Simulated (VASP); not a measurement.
Input of a VASP 6.6.1 run:

Contents of INCAR:

```
SYSTEM = AlCo
  PREC = Accurate
  ENCUT = 520
  EDIFF = 1E-7
  ISMEAR = 0
  SIGMA = 0.15
  LREAL = .FALSE.
  LASPH = .TRUE.
  NELM = 80
  ALGO = Fast
  ISIF = 2
  LWAVE = .FALSE.
  LCHARG = .FALSE.
  GGA = PS
  NBANDS = 13
```

File KPOINTS:

```
Automatic mesh
0
G
  24 24 24
  0 0 0
```

POSCAR

```
AlCo
1.0
    2.8225855357      0.0000000000      0.0000000000
    0.0000000000      2.8225855357      0.0000000000
    0.0000000000      0.0000000000      2.8225855357
Al Co
1 1
Direct
    0.0000000000      0.0000000000      0.0000000000
    0.5000000000      0.5000000000      0.5000000000
```

Potentials or basis: VASP PAW PBE potentials, release 64 (Al, Co).

Run with:

```sh
$ cat potpaw_PBE.64/Al/POTCAR potpaw_PBE.64/Co/POTCAR > POTCAR
$ mpirun -np 1 vasp_std > vasp.out
```

Task: Predict the band gap on the k mesh.

Result: Zero (bands 6 and 7 overlap by 2.63 eV).

Task: Estimate the pressure.

Result: 0.1 GPa.

Caveat: the PAW data sets were made with another functional, which shifts forces and pressure a little; the run has no spin polarisation. Spin polarisation is off, so any magnetic state and its effect on volume and gap are missing.

The PBEsol single point behind this (2 atoms in its input) took 71 s (wall time) on one MPI rank of Intel Xeon Platinum 8488C (Sapphire Rapids). The host was shared with other jobs, which can slow a run.
